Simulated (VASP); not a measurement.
# GeSe (Pnma) in VASP: single point with PBE

Aim: the single point of GeSe with PBE.

Everything below comes from runs of VASP 6.6.1. Logs are shortened: lines on timing, memory, paths and dates and some standing lists are left out, and cuts for length are marked.

## Step 1: The cell of the first run

It takes space group Pnma (No. 62, orthorhombic). Conventional cell: a = 11.307 Å, b = 3.891 Å, c = 4.510 Å, α = 90.00°, β = 90.00°, γ = 90.00°. Ge (site symmetry m) has 6 Se at 2.58 to 3.57 Å and 2 Ge at 3.67 Å within 3.7 Å. Within 3.6 Å of Se (site symmetry m) lie 6 Ge at 2.58 to 3.57 Å.

## Step 2: Single point, PBE

Contents of INCAR:

```
SYSTEM = GeSe
PREC = Accurate
ENCUT = 500
EDIFF = 1E-6
ISMEAR = 0
SIGMA = 0.01
LREAL = .FALSE.
LASPH = .TRUE.
NELM = 120
ALGO = Normal
ISIF = 2
LWAVE = .FALSE.
LCHARG = .FALSE.
GGA = PE
NBANDS = 50
GGA_COMPAT = .FALSE.
```

Contents of KPOINTS:

```
regular mesh
0
G
  2 6 6
  0 0 0
```

Contents of POSCAR:

```
GeSe
1.0
   11.3068994339      0.0000000000      0.0000000000
    0.0000000000      3.8906839583      0.0000000000
    0.0000000000      0.0000000000      4.5102659666
Ge Se
4 4
Direct
    0.1293979254      0.7500000000      0.8816962663
    0.6293979254      0.7500000000      0.6183037337
    0.3706020746      0.2500000000      0.3816962663
    0.8706020746      0.2500000000      0.1183037337
    0.8526752740      0.7500000000      0.5007355472
    0.3526752740      0.7500000000     -0.0007355472
    0.6473247260      0.2500000000      1.0007355472
    0.1473247260      0.2500000000      0.4992644528
```

Potentials or basis: VASP PAW PBE potentials, release 64 (Ge_d, Se).

Launch:

```console
> cat potpaw_PBE.64/Ge_d/POTCAR potpaw_PBE.64/Se/POTCAR > POTCAR
> mpirun -np 1 vasp_std > vasp.out
```

OUTCAR:

```text
SYSTEM = GeSe
   PREC = Accurate
   ENCUT = 500
   EDIFF = 1E-6
   ISMEAR = 0
   LREAL = .FALSE.
   LASPH = .TRUE.
   NELM = 120
   ISIF = 2
   GGA = PE

 ion  position               nearest neighbor table
   1  0.129  0.750  0.882-   6 2.58   8 2.61   8 2.61
   2  0.629  0.750  0.618-   5 2.58   7 2.61   7 2.61
   3  0.371  0.250  0.382-   8 2.58   6 2.61   6 2.61
   4  0.871  0.250  0.118-   7 2.58   5 2.61   5 2.61
   5  0.853  0.750  0.501-   2 2.58   4 2.61   4 2.61
   6  0.353  0.750  0.999-   1 2.58   3 2.61   3 2.61
   7  0.647  0.250  0.001-   4 2.58   2 2.61   2 2.61
   8  0.147  0.250  0.499-   3 2.58   1 2.61   1 2.61

  LATTYP: Found a simple orthorhombic cell.
 ALAT       =     3.8906839583
 B/A-ratio  =     1.1592475809
 C/A-ratio  =     2.9061469796

  Lattice vectors:

 A1 = (   0.0000000000,   3.8906839583,   0.0000000000)
 A2 = (   0.0000000000,   0.0000000000,   4.5102659666)
 A3 = (  11.3068994339,   0.0000000000,   0.0000000000)

Analysis of symmetry for initial positions (statically):
=====================================================================
 Subroutine PRICEL returns:
 Original cell was already a primitive cell.

 Routine SETGRP: Setting up the symmetry group for a
 simple orthorhombic supercell.

 Subroutine GETGRP returns: Found  8 space group operations
 (whereof  2 operations were pure point group operations)
 out of a pool of  8 trial point group operations.

The static configuration has the point symmetry S_2 .
 The point group associated with its full space group is D_2h.

Analysis of symmetry for dynamics (positions and initial velocities):
=====================================================================
 Subroutine PRICEL returns:
 Original cell was already a primitive cell.

 Routine SETGRP: Setting up the symmetry group for a
 simple orthorhombic supercell.

 Subroutine GETGRP returns: Found  8 space group operations
 (whereof  2 operations were pure point group operations)
 out of a pool of  8 trial point group operations.

The dynamic configuration has the point symmetry S_2 .
 The point group associated with its full space group is D_2h.

 Subroutine INISYM returns: Found  8 space group operations
 (whereof  2 operations are pure point group operations),
 and found     1 'primitive' translations

----------------------------------------------------------------------------------------

                                     Primitive cell

  volume of cell :     198.4137

  direct lattice vectors                    reciprocal lattice vectors
    11.306899434  0.000000000  0.000000000     0.088441576  0.000000000  0.000000000
     0.000000000  3.890683958  0.000000000     0.000000000  0.257024218  0.000000000
     0.000000000  0.000000000  4.510265967     0.000000000  0.000000000  0.221716415

  length of vectors
    11.306899434  3.890683958  4.510265967     0.088441576  0.257024218  0.221716415

  position of ions in fractional coordinates (direct lattice)
     0.129397925  0.750000000  0.881696266
     0.629397925  0.750000000  0.618303734
     0.370602075  0.250000000  0.381696266
     0.870602075  0.250000000  0.118303734
     0.852675274  0.750000000  0.500735547
     0.352675274  0.750000000  0.999264453
     0.647324726  0.250000000  0.000735547
     0.147324726  0.250000000  0.499264453

  ion indices of the primitive-cell ions
   primitive index   ion index
                 1           1
                 2           2
                 3           3
                 4           4
                 5           5
                 6           6
                 7           7
                 8           8

----------------------------------------------------------------------------------------

 KPOINTS: regular mesh

Automatic generation of k-mesh.
 Grid dimensions read from file:
 generate k-points for:    2    6    6

 Generating k-lattice:

  Cartesian coordinates                     Fractional coordinates (reciprocal lattice)
     0.044220788  0.000000000  0.000000000     0.500000000  0.000000000  0.000000000
     0.000000000  0.042837370  0.000000000     0.000000000  0.166666667  0.000000000
     0.000000000  0.000000000  0.036952736     0.000000000  0.000000000  0.166666667

  Length of vectors
     0.044220788  0.042837370  0.036952736

  Shift w.r.t. Gamma in fractional coordinates (k-lattice)
     0.000000000  0.000000000  0.000000000

 Subroutine IBZKPT returns following result:
 ===========================================

 Found     32 irreducible k-points:

 Following reciprocal coordinates:
            Coordinates               Weight
  0.000000  0.000000  0.000000      1.000000
  0.500000  0.000000  0.000000      1.000000
  0.000000  0.166667  0.000000      2.000000
  0.500000  0.166667  0.000000      2.000000
  0.000000  0.333333  0.000000      2.000000
  0.500000  0.333333  0.000000      2.000000
[... 16 lines left out ...]
  0.000000  0.500000  0.333333      2.000000
  0.500000  0.500000  0.333333      2.000000
 [... further k-points ...]
   k-points           NKPTS =     32   k-points in BZ     NKDIM =     32   number of bands    NBANDS=     50
   number of dos      NEDOS =    301   number of ions     NIONS =      8
   total plane-waves  NPLWV =  84672
   dimension x,y,z NGX =    84 NGY =   28 NGZ =   36
   dimension x,y,z NGXF=   168 NGYF=   56 NGZF=   72
   ions per type =               4   4
   NGX,Y,Z   is equivalent  to a cutoff of  12.35, 11.96, 13.27 a.u.
   NGXF,Y,Z  is equivalent  to a cutoff of  24.70, 23.93, 26.54 a.u.
 SYSTEM =  GeSe
   PREC   = accura    normal or accurate (medium, high low for compatibility)
   ISTART =      0    job   : 0-new  1-cont  2-samecut
   ICHARG =      2    charge: 1-file 2-atom 10-const
   ISPIN  =      1    spin polarized calculation?
   LNONCOLLINEAR =      F non collinear calculations
   LSORBIT =      F    spin-orbit coupling
   LASPH  =      T    aspherical Exc in radial PAW
   ENCUT  =  500.0 eV  36.75 Ry    6.06 a.u.  20.62  7.09  8.22*2*pi/ulx,y,z
   NELM   =    120;   NELMIN=  2; NELMDL= -5     # of ELM steps
   EDIFF  = 0.1E-05   stopping-criterion for ELM
   LREAL  =      F    real-space projection
   EDIFFG = 0.1E-04   stopping-criterion for IOM
   NSW    =      0    number of steps for IOM
   IBRION =     -1    ionic relax: 0-MD 1-quasi-New 2-CG
   NFREE  =      0    steps in history (QN), initial steepest desc. (CG)
   ISIF   =      2    stress and relaxation
   ISYM   =      2    0-nonsym 1-usesym 2-fastsym
   POTIM  = 0.5000    time-step for ionic-motion
   TEBEG  =    0.0;   TEEND  =   0.0 temperature during run
   PSTRESS=    0.0 pullay stress
   NELECT =      80.0000    total number of electrons
   NUPDOWN=      -1.0000    fix difference up-down
   EMIN   =  10.00;   EMAX   =-10.00  energy-range for DOS
   EFERMI =   0.00;   METHOD = LEGACY
   ISMEAR =     0;   SIGMA  =   0.01  broadening in eV -4-tet -1-fermi 0-gaus
   EFERMI_NEDOS =   21; number of points for ismear=-14 and -15
   IALGO  =     38    algorithm
   IMIX   =      4    mixing-type and parameters
     AMIX     =   0.40;   BMIX     =  1.00
     AMIX_MAG =   1.60;   BMIX_MAG =  1.00
  volume/ion in A,a.u.               =      24.80       167.37
  Fermi-wavevector in a.u.,A,eV,Ry     =   1.209431  2.285492 19.901546  1.462722
  Thomas-Fermi vector in A             =   2.345008
   LORBIT       =      0    0 simple, 1 ext, 2 COOP (PROOUT), +10 PAW based schemes
   GGA     = PE    functional components
   LHFCALC =     F    Hartree Fock is set to
   AEXX    =    0.0000 exact exchange contribution
   IVDW    =     0    specifies the selected vdW correction
   LEPSILON=     F    determine dielectric tensor
   LRPA    =     F    only Hartree local field effects (RPA)
 non-spin polarized calculation
 Gauss-broadening in eV      SIGMA  =   0.01
  energy-cutoff  :      500.00
  volume of cell :      198.41
 maximum number of plane-waves:      5084
 NGX is ok and might be reduce to    84

 number of electron      80.0000061 magnetization

 Free energy of the ion-electron system (eV)
  ---------------------------------------------------
  ext. energy  EPLUGINS =         0.00000000
  ---------------------------------------------------
  free energy    TOTEN  =       -33.86222862 eV

  energy without entropy =      -33.86222862  energy(sigma->0) =      -33.86222862

 E-fermi :   3.6991     XC(G=0):  -9.5400

 val. band max:        3.5999332864   @ k =   0.0000   0.0000   0.3333
 cond. band min:       4.4489556066   @ k =   0.0000   0.0000   0.0000
 fundamental gap:      0.8490223202
 Fermi energy:         3.6990538834

 k-point     1 :       0.0000    0.0000    0.0000
  band No.  band energies     occupation
      1     -20.8937      2.00000
      2     -20.8927      2.00000
      3     -20.8916      2.00000
      4     -20.8911      2.00000
      5     -20.8900      2.00000
      6     -20.8896      2.00000
[... 42 lines left out ...]
     49       8.6822      0.00000
     50       8.8603      0.00000

 k-point     2 :       0.5000    0.0000    0.0000
  band No.  band energies     occupation
      1     -20.8932      2.00000
      2     -20.8932      2.00000
      3     -20.8914      2.00000
      4     -20.8914      2.00000
      5     -20.8898      2.00000
      6     -20.8898      2.00000
[... 42 lines left out ...]
     49       8.6924      0.00000
     50       8.6932      0.00000

 k-point     3 :       0.0000    0.1667    0.0000
  band No.  band energies     occupation
      1     -20.8929      2.00000
      2     -20.8927      2.00000
      3     -20.8926      2.00000
      4     -20.8921      2.00000
      5     -20.8897      2.00000
      6     -20.8895      2.00000
[... 1102 lines left out ...]
     49       8.4461      0.00000
     50       8.4461      0.00000

 k-point    24 :       0.5000    0.5000    0.3333
  band No.  band energies     occupation
      1     -20.8961      2.00000
      2     -20.8961      2.00000
      3     -20.8961      2.00000
      4     -20.8961      2.00000
      5     -20.8847      2.00000
      6     -20.8847      2.00000
[... 42 lines left out ...]
     49       9.0733      0.00000
     50       9.0733      0.00000

 [... further k-points ...]

------------------------ aborting loop because EDIFF is reached ----------------------------------------

  FORCE on cell =-STRESS in cart. coord.  units (eV):
  Direction    XX          YY          ZZ          XY          YZ          ZX
  --------------------------------------------------------------------------------------
  -------------------------------------------------------------------------------------
  Total        0.0529583      0.0187056     -0.0093687      0.0000000     -0.0000000      0.0000000
  in kB        0.4276347      0.1510462     -0.0756519      0.0000000     -0.0000000      0.0000000
  external PRESSURE =       0.1676763 kB  Pullay stress =       0.0000000 kB

 VOLUME and BASIS-vectors are now :
 -----------------------------------------------------------------------------
  energy-cutoff  :      500.00
  volume of cell :      198.41
      direct lattice vectors                 reciprocal lattice vectors
    11.306899434  0.000000000  0.000000000     0.088441576  0.000000000  0.000000000
     0.000000000  3.890683958  0.000000000     0.000000000  0.257024218  0.000000000
     0.000000000  0.000000000  4.510265967     0.000000000  0.000000000  0.221716415

 POSITION                                       TOTAL-FORCE (eV/Angst)
 -----------------------------------------------------------------------------------
      1.46309      2.91801      3.97668        -0.015764     -0.000000      0.011624
      7.11654      2.91801      2.78871        -0.015764     -0.000000     -0.011624
      4.19036      0.97267      1.72155         0.015764      0.000000      0.011624
      9.84381      0.97267      0.53358         0.015764      0.000000     -0.011624
      9.64111      2.91801      2.25845         0.009170     -0.000000      0.011740
      3.98766      2.91801      4.50695         0.009170     -0.000000     -0.011740
      7.31924      0.97267      0.00332        -0.009170     -0.000000      0.011740
      1.66579      0.97267      2.25182        -0.009170      0.000000     -0.011740
 -----------------------------------------------------------------------------------
    total drift:                                0.000000      0.000000      0.000000

  FREE ENERGIE OF THE ION-ELECTRON SYSTEM (eV)
  ---------------------------------------------------
  free  energy   TOTEN  =       -33.8622286250 eV

  energy  without entropy=      -33.8622286250  energy(sigma->0) =      -33.86222862
```

Run time: 2.5 min. Hardware: 1 thread of Oxide Virtual Turin-like, shared host; peak memory 0.37 GiB.

What came out:

| Property | Result |
| --- | --- |
| Free energy | -33.8622 eV |
| Pressure | 0.0 GPa |
| Largest force | 0.020 eV/Å |
| Band gap on the k mesh | 0.85 eV (least direct gap 0.97 eV) |

Forces in eV/Å, atoms in the order of the input:
```
Ge  -0.016  0.000  0.012
Ge  -0.016  0.000 -0.012
Ge   0.016  0.000  0.012
Ge   0.016  0.000 -0.012
Se   0.009  0.000  0.012
Se   0.009  0.000 -0.012
Se  -0.009  0.000  0.012
Se  -0.009  0.000 -0.012
```

Levels at points of the mesh, in eV from the valence-band top:
| k point | band 38 | band 39 | band 40 | band 41 | band 42 | band 43 |
| --- | --- | --- | --- | --- | --- | --- |
| (0.00, 0.00, 0.00) | -1.07 | -0.70 | -0.12 | 0.85 | 2.63 | 2.67 |
| (0.50, 0.00, 0.00) | -1.58 | -0.37 | -0.37 | 2.28 | 2.28 | 2.46 |
| (0.00, 0.50, 0.00) | -1.33 | -1.13 | -1.13 | 1.15 | 1.15 | 1.38 |
| (0.50, 0.50, 0.00) | -1.39 | -1.39 | -1.39 | 1.53 | 1.53 | 1.53 |
| (0.00, 0.00, 0.50) | -0.85 | -0.37 | -0.37 | 1.35 | 1.35 | 1.96 |
| (0.50, 0.00, 0.50) | -0.56 | -0.48 | -0.48 | 1.39 | 1.39 | 1.89 |
| (0.00, 0.50, 0.50) | -1.92 | -1.37 | -1.37 | 2.88 | 2.88 | 3.26 |
| (0.50, 0.50, 0.50) | -1.40 | -1.40 | -1.40 | 2.71 | 2.71 | 2.71 |

A k mesh can miss the band edges.
